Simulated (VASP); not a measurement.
Input of a VASP 6.6.1 run:

Contents of INCAR:

```
ALGO = Normal
EDIFF = 1E-6
ENCUT = 500
GGA = PE
GGA_COMPAT = F
ISIF = 2
ISMEAR = -1
LASPH = T
LCHARG = F
LREAL = F
LWAVE = F
NBANDS = 22
NELM = 120
PREC = Accurate
SIGMA = 0.0387
```

The input KPOINTS:

```
k-points
0
Gamma
  7 6 12
```

File POSCAR:

```
BAs2
1.0
    5.0230220000      0.0000000000      0.0000000000
    0.0000000000      5.8029080000      0.0000000000
    0.0000000000      0.0000000000      2.8690990000
B As
2 4
Direct
    0.0000000000      0.0000000000      0.0000000000
    0.5000000000      0.5000000000      0.5000000000
    0.1614000000      0.3725000000      0.0000000000
    0.8386000000      0.6275000000      0.0000000000
    0.6614000000      0.1275000000      0.5000000000
    0.3386000000      0.8725000000      0.5000000000
```

Potentials or basis: VASP PAW PBE potentials, release 64 (B, As).

Command:

```sh
$ cat potpaw_PBE.64/B/POTCAR potpaw_PBE.64/As/POTCAR > POTCAR
$ mpirun -np 1 vasp_std > vasp.out
```

Q: Estimate the band gap on the k mesh.

A: Zero (bands 13 and 14 overlap by 6.18 eV).

Q: Estimate the largest force.

A: 3.696 eV/Å.

Stress tensor (GPa, compression positive):
```
11.07  0.00  0.00
 0.00 11.61  0.00
 0.00  0.00 19.69
```

Caveat: the stress differs along the axes, from 11 to 20 GPa; forces of over 1 eV/Å act on the atoms, so gaps and moduli don't describe the material at rest.

Cost: the PBE single point behind this (6 atoms in its input) took 2.4 min of wall time on one MPI rank of Intel Xeon 8481C. The host was shared, so the time is rough.
